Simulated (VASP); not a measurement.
Set up this calculation in VASP 6.6.1, as the native input.

```yaml
Task: single point
Functional: PBE
Potentials_or_basis: VASP PAW PBE potentials, release 64 (Cl)
Cutoff: 520 eV
k_mesh: 3 × 3 × 1
Occupations: gaussian, width 0.1 eV
Spin: no spin polarisation
Dipole_correction: yes
Further_INCAR_settings: ALGO = Normal; EDIFF = 1e-07; NBANDS = 22
```

The structure of Cl4 lies in POSCAR:

```
Cl
1.0
    6.4315507075      0.0000000000      0.0000000000
    0.0000000000      6.4315507075      0.0000000000
    0.0000000000      0.0000000000     23.4634931188
Cl
4
Direct
    0.2497542621      0.2571718920      0.6422570331
    0.2516964582     -0.1290861549      0.7282714384
    0.7510046030      0.7470191067      0.6394562844
    0.2575171387      0.6250555927      0.7812424768
```

One way to write it, as run:

INCAR

```
ALGO     = Normal         # electronic algorithm
DIPOL    = 0.5 0.5 0.698
EDIFF    = 1E-7           # SCF threshold, eV
ENCUT    = 520            # plane-wave cutoff, eV
GGA      = PE             # functional
IDIPOL   = 3            
ISIF     = 2              # what is computed and relaxed
ISMEAR   = 0              # smearing method
LASPH    = True           # aspherical terms in the spheres
LCHARG   = False          # write CHGCAR
LDIPOL   = True         
LREAL    = False          # projectors in reciprocal space
LWAVE    = False          # write WAVECAR
NBANDS   = 22             # bands
NELM     = 80             # most SCF steps
PREC     = Accurate       # precision mode
SIGMA    = 0.1            # smearing width, eV
```

KPOINTS

```
k-points
0
Gamma
  3 3 1
```

Potentials or basis: VASP PAW PBE potentials, release 64 (Cl).

Launch:

```sh
$ cat potpaw_PBE.64/Cl/POTCAR > POTCAR
$ mpirun -np 1 vasp_std > vasp.out
```

It gave:

- Largest force: 0.415 eV/Å
- Gap between the frontier levels: zero (filled and empty bands touch)

Wall time 6.8 min on 1 thread of Intel(R) Xeon(R) Platinum 8259CL CPU @ 2.50GHz (Skylake/Cascade Lake) (shared host), peak memory 0.76 GiB.
